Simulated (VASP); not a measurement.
# AlCo (P6/mmm) in VASP: relaxation of cell and atoms with PBE

Aim: the relaxation of cell and atoms of AlCo with PBE.

Program: VASP 6.6.1. These are calculated values, not measurements. Logs are shortened: lines on timing, memory, paths and dates and some standing lists are left out, and cuts for length are marked.

## Step 1: The cell of the first run

Symmetry: P6/mmm, No. 191, hexagonal system. The conventional cell has a = 5.123 Å, b = 5.123 Å, c = 3.819 Å, α = 90.00°, β = 90.00°, γ = 120.00°. Al (site symmetry mmm) has 6 Co at 2.42 to 2.56 Å and 4 Al at 2.56 Å within 3.2 Å. Co (site symmetry 6/mmm) has 6 Al at 2.56 Å and 12 Co at 3.52 Å within 3.6 Å. Within 3.2 Å of Co (site symmetry -6m2) lie 6 Al at 2.42 Å and 3 Co at 2.96 Å.

## Step 2: Relaxation of cell and atoms, PBE

INCAR reads:

```
SYSTEM = AlCo
PREC = Accurate
ENCUT = 600
EDIFF = 1E-6
ISMEAR = 0
SIGMA = 0.1
LREAL = .FALSE.
LASPH = .TRUE.
NELM = 80
ALGO = Fast
ISIF = 3
LWAVE = .FALSE.
LCHARG = .FALSE.
GGA = PE
IBRION = 2
NSW = 100
EDIFFG = -0.01
```

KPOINTS reads:

```
Automatic mesh
0
G
  12 12 10
  0 0 0
```

POSCAR reads:

```
AlCo
1.0
    5.1229643032      0.0000000000      0.0000000000
   -2.5614821516      4.4366172292      0.0000000000
    0.0000000000      0.0000000000      3.8185946416
Al Co
3 3
Direct
    0.5000000000      0.0000000000      0.0000000000
    0.5000000000      0.5000000000      0.0000000000
    0.0000000000      0.5000000000      0.0000000000
    0.0000000000      0.0000000000      0.0000000000
    0.3333333333      0.6666666667      0.5000000000
    0.6666666667      0.3333333333      0.5000000000
```

Potentials or basis: VASP PAW PBE potentials, release 64 (Al, Co).

The run is started by

```sh
$ cat potpaw_PBE.64/Al/POTCAR potpaw_PBE.64/Co/POTCAR > POTCAR
$ mpirun -np 1 vasp_std > vasp.out
```

OUTCAR:

```text
SYSTEM = AlCo
   PREC = Accurate
   ENCUT = 600
   EDIFF = 1E-6
   ISMEAR = 0
   LREAL = .FALSE.
   LASPH = .TRUE.
   NELM = 80
   ISIF = 3
   GGA = PE
   IBRION = 2
   NSW = 100
   EDIFFG = -0.01

 ion  position               nearest neighbor table
   1  0.500  0.000  0.000-   5 2.42   6 2.42   5 2.42   6 2.42   2 2.56   3 2.56   2 2.56   3 2.56
                             4 2.56   4 2.56
   2  0.500  0.500  0.000-   5 2.42   6 2.42   5 2.42   6 2.42   1 2.56   4 2.56   1 2.56   4 2.56
                             3 2.56   3 2.56
   3  0.000  0.500  0.000-   5 2.42   6 2.42   5 2.42   6 2.42   1 2.56   4 2.56   4 2.56   1 2.56
                             2 2.56   2 2.56
   4  0.000  0.000  0.000-   2 2.56   3 2.56   3 2.56   2 2.56   1 2.56   1 2.56
   5  0.333  0.667  0.500-   1 2.42   1 2.42   3 2.42   3 2.42   2 2.42   2 2.42   6 2.96   6 2.96
                             6 2.96
   6  0.667  0.333  0.500-   1 2.42   1 2.42   3 2.42   3 2.42   2 2.42   2 2.42   5 2.96   5 2.96
                             5 2.96

  LATTYP: Found a hexagonal cell.
 ALAT       =     5.1229643032
 C/A-ratio  =     0.7453877122

  Lattice vectors:

 A1 = (   5.1229643032,   0.0000000000,   0.0000000000)
 A2 = (  -2.5614821516,   4.4366172292,   0.0000000000)
 A3 = (   0.0000000000,   0.0000000000,   3.8185946416)

Analysis of symmetry for initial positions (statically):
=====================================================================
 Subroutine PRICEL returns:
 Original cell was already a primitive cell.

 Routine SETGRP: Setting up the symmetry group for a
 hexagonal supercell.

 Subroutine GETGRP returns: Found 24 space group operations
 (whereof 24 operations were pure point group operations)
 out of a pool of 24 trial point group operations.

The static configuration has the point symmetry D_6h.

Analysis of symmetry for dynamics (positions and initial velocities):
=====================================================================
 Subroutine PRICEL returns:
 Original cell was already a primitive cell.

 Routine SETGRP: Setting up the symmetry group for a
 hexagonal supercell.

 Subroutine GETGRP returns: Found 24 space group operations
 (whereof 24 operations were pure point group operations)
 out of a pool of 24 trial point group operations.

The dynamic configuration has the point symmetry D_6h.

 Subroutine INISYM returns: Found 24 space group operations
 (whereof 24 operations are pure point group operations),
 and found     1 'primitive' translations

----------------------------------------------------------------------------------------

                                     Primitive cell

  volume of cell :      86.7914

  direct lattice vectors                    reciprocal lattice vectors
     5.122964303  0.000000000  0.000000000     0.195199486  0.112698476  0.000000000
    -2.561482152  4.436617229  0.000000000     0.000000000  0.225396952  0.000000000
     0.000000000  0.000000000  3.818594642     0.000000000  0.000000000  0.261876448

  length of vectors
     5.122964303  5.122964303  3.818594642     0.225396952  0.225396952  0.261876448

  position of ions in fractional coordinates (direct lattice)
     0.500000000  0.000000000  0.000000000
     0.500000000  0.500000000  0.000000000
     1.000000000  0.500000000  0.000000000
     0.000000000  0.000000000  0.000000000
     0.333333333  0.666666667  0.500000000
     0.666666667  0.333333333  0.500000000

  ion indices of the primitive-cell ions
   primitive index   ion index
                 1           1
                 2           2
                 3           3
                 4           4
                 5           5
                 6           6

----------------------------------------------------------------------------------------

 KPOINTS: Automatic mesh

Automatic generation of k-mesh.
 Grid dimensions read from file:
 generate k-points for:   12   12   10

 Generating k-lattice:

  Cartesian coordinates                     Fractional coordinates (reciprocal lattice)
     0.016266624  0.009391540  0.000000000     0.083333333 -0.000000000  0.000000000
     0.000000000  0.018783079  0.000000000     0.000000000  0.083333333  0.000000000
     0.000000000  0.000000000  0.026187645     0.000000000  0.000000000  0.100000000

  Length of vectors
     0.018783079  0.018783079  0.026187645

  Shift w.r.t. Gamma in fractional coordinates (k-lattice)
     0.000000000  0.000000000  0.000000000

 Subroutine IBZKPT returns following result:
 ===========================================

 Found    114 irreducible k-points:

 Following reciprocal coordinates:
            Coordinates               Weight
  0.000000  0.000000  0.000000      1.000000
  0.083333  0.000000  0.000000      6.000000
  0.166667  0.000000  0.000000      6.000000
  0.250000  0.000000  0.000000      6.000000
  0.333333  0.000000  0.000000      6.000000
  0.416667  0.000000  0.000000      6.000000
[... 16 lines left out ...]
  0.250000  0.000000  0.100000     12.000000
  0.333333  0.000000  0.100000     12.000000
 [... further k-points ...]
   k-points           NKPTS =    114   k-points in BZ     NKDIM =    114   number of bands    NBANDS=     22
   number of dos      NEDOS =    301   number of ions     NIONS =      6
   total plane-waves  NPLWV =  56448
   dimension x,y,z NGX =    42 NGY =   42 NGZ =   32
   dimension x,y,z NGXF=    84 NGYF=   84 NGZF=   64
   ions per type =               3   3
   NGX,Y,Z   is equivalent  to a cutoff of  13.63, 13.63, 13.93 a.u.
   NGXF,Y,Z  is equivalent  to a cutoff of  27.26, 27.26, 27.86 a.u.
 SYSTEM =  AlCo
   PREC   = accura    normal or accurate (medium, high low for compatibility)
   ISTART =      0    job   : 0-new  1-cont  2-samecut
   ICHARG =      2    charge: 1-file 2-atom 10-const
   ISPIN  =      1    spin polarized calculation?
   LNONCOLLINEAR =      F non collinear calculations
   LSORBIT =      F    spin-orbit coupling
   LASPH  =      T    aspherical Exc in radial PAW
   ENCUT  =  600.0 eV  44.10 Ry    6.64 a.u.  10.23 10.23  7.63*2*pi/ulx,y,z
   NELM   =     80;   NELMIN=  2; NELMDL= -5     # of ELM steps
   EDIFF  = 0.1E-05   stopping-criterion for ELM
   LREAL  =      F    real-space projection
   EDIFFG = -.1E-01   stopping-criterion for IOM
   NSW    =    100    number of steps for IOM
   IBRION =      2    ionic relax: 0-MD 1-quasi-New 2-CG
   NFREE  =      1    steps in history (QN), initial steepest desc. (CG)
   ISIF   =      3    stress and relaxation
   ISYM   =      2    0-nonsym 1-usesym 2-fastsym
   POTIM  = 0.5000    time-step for ionic-motion
   TEBEG  =    0.0;   TEEND  =   0.0 temperature during run
   PSTRESS=    0.0 pullay stress
   NELECT =      36.0000    total number of electrons
   NUPDOWN=      -1.0000    fix difference up-down
   EMIN   =  10.00;   EMAX   =-10.00  energy-range for DOS
   EFERMI =   0.00;   METHOD = LEGACY
   ISMEAR =     0;   SIGMA  =   0.10  broadening in eV -4-tet -1-fermi 0-gaus
   EFERMI_NEDOS =   21; number of points for ismear=-14 and -15
   IALGO  =     68    algorithm
   IMIX   =      4    mixing-type and parameters
     AMIX     =   0.40;   BMIX     =  1.00
     AMIX_MAG =   1.60;   BMIX_MAG =  1.00
  volume/ion in A,a.u.               =      14.47        97.62
  Fermi-wavevector in a.u.,A,eV,Ry     =   1.220909  2.307184 20.281108  1.490619
  Thomas-Fermi vector in A             =   2.356110
   LORBIT       =      0    0 simple, 1 ext, 2 COOP (PROOUT), +10 PAW based schemes
   GGA     = PE    functional components
   LHFCALC =     F    Hartree Fock is set to
   AEXX    =    0.0000 exact exchange contribution
   IVDW    =     0    specifies the selected vdW correction
   LEPSILON=     F    determine dielectric tensor
   LRPA    =     F    only Hartree local field effects (RPA)
 conjugate gradient relaxation of ions
 non-spin polarized calculation
 RMM-DIIS sequential band-by-band and
 Gauss-broadening in eV      SIGMA  =   0.10
  energy-cutoff  :      600.00
  volume of cell :       86.79
 maximum number of plane-waves:      2928
 NGX is ok and might be reduce to    42
   NGX = 21   NGY = 21   NGZ = 15

--------------------------------------- Ionic step        1  -------------------------------------------

 number of electron      35.9999993 magnetization

 Free energy of the ion-electron system (eV)
  ---------------------------------------------------
  ext. energy  EPLUGINS =         0.00000000
  ---------------------------------------------------
  free energy    TOTEN  =       -30.83486704 eV

  energy without entropy =      -30.81256621  energy(sigma->0) =      -30.82371662

------------------------ aborting loop because EDIFF is reached ----------------------------------------

  FORCE on cell =-STRESS in cart. coord.  units (eV):
  Direction    XX          YY          ZZ          XY          YZ          ZX
  --------------------------------------------------------------------------------------
  -------------------------------------------------------------------------------------
  Total        0.2100793      0.2100793      0.0433674      0.0000000     -0.0000000      0.0000000
  in kB        3.8780816      3.8780816      0.8005654      0.0000000     -0.0000000      0.0000000
  external PRESSURE =       2.8522428 kB  Pullay stress =       0.0000000 kB
[... 305 lines left out ...]
  energy  without entropy=      -30.9134195589  energy(sigma->0) =      -30.92352441

--------------------------------------- Ionic step        9  -------------------------------------------

 number of electron      35.9999991 magnetization

 Free energy of the ion-electron system (eV)
  ---------------------------------------------------
  ext. energy  EPLUGINS =         0.00000000
  ---------------------------------------------------
  free energy    TOTEN  =       -30.93368981 eV

  energy without entropy =      -30.91341927  energy(sigma->0) =      -30.92355454

 E-fermi :   7.4838     XC(G=0): -11.0197

 val. band max:        7.4705274169   @ k =   0.1667   0.0833   0.2000
 cond. band min:       7.4840077355   @ k =   0.1667   0.0000   0.0000
 fundamental gap:      0.0134803185
 Fermi energy:         7.4838351761

 k-point     1 :       0.0000    0.0000    0.0000
  band No.  band energies     occupation
      1      -2.5145      2.00000
      2       2.3084      2.00000
      3       3.9692      2.00000
      4       3.9692      2.00000
      5       4.8332      2.00000
      6       4.8332      2.00000
[... 574 lines left out ...]
      6       5.3156      2.00000
[... 14 lines left out ...]
     21       9.5662      0.00000
     22      10.3543      0.00000

 [... further k-points ...]
[... 5 lines left out ...]
  --------------------------------------------------------------------------------------
  -------------------------------------------------------------------------------------
  Total       -0.0052297     -0.0052297      0.0115812      0.0000000      0.0000000      0.0000000
  in kB       -0.0964854     -0.0964854      0.2136656      0.0000000      0.0000000      0.0000000
  external PRESSURE =       0.0068983 kB  Pullay stress =       0.0000000 kB
[... 21 lines left out ...]
  FREE ENERGIE OF THE ION-ELECTRON SYSTEM (eV)
  ---------------------------------------------------
  free  energy   TOTEN  =       -30.9336898062 eV

  energy  without entropy=      -30.9134192745  energy(sigma->0) =      -30.92355454

 reached required accuracy - stopping structural energy minimisation
```

Wall time 56 min (1 thread of Oxide Virtual Turin-like, shared host); peak memory 0.38 GiB.

Results:

```
Free energy                           : -30.9337 eV
Relaxed volume                        : 14.47 Å³/atom
Relaxed cell                          : a = 5.130 Å, b = 5.130 Å, c = 3.811 Å, α = 90.00°, β = 90.00°, γ = 120.00°
Space group after relaxing (to 0.1 Å) : P6/mmm (No. 191)
Energy gained by relaxing             : 16.5 meV/atom
Ionic steps                           : 9
Pressure after relaxing               : 0.0 GPa
Band gap on the k mesh                : zero (bands 18 and 19 overlap by 0.48 eV)
```

Step by step:
```tsv
step	energy change (eV)	largest force (eV/Å)	pressure (GPa)	volume (Å³)
1	0.0000	0.0000	0.29	86.79
2	-0.0984	0.0000	-0.31	87.12
3	-0.0984	0.0000	-0.32	87.11
4	-0.0986	0.0000	-0.27	86.98
5	-0.0986	0.0000	-0.12	86.89
6	-0.0988	0.0000	-0.11	86.92
7	-0.0988	0.0000	-0.20	86.93
8	-0.0988	0.0000	0.18	86.73
9	-0.0988	0.0000	0.00	86.84
```

Final structure:
```cif
data_structure
_symmetry_space_group_name_H-M 'P 1'
_symmetry_Int_Tables_number 1
_cell_length_a 5.1298
_cell_length_b 5.1298
_cell_length_c 3.8107
_cell_angle_alpha 90.000
_cell_angle_beta 90.000
_cell_angle_gamma 120.000
_cell_volume 86.84
loop_
_atom_site_label
_atom_site_type_symbol
_atom_site_fract_x
_atom_site_fract_y
_atom_site_fract_z
_atom_site_occupancy
Al1 Al 0.50000 0.00000 0.00000 1
Al2 Al 0.50000 0.50000 0.00000 1
Al3 Al 0.00000 0.50000 0.00000 1
Co1 Co 0.00000 0.00000 0.00000 1
Co2 Co 0.33333 0.66667 0.50000 1
Co3 Co 0.66667 0.33333 0.50000 1
```

Caveat: the run has no spin polarisation.
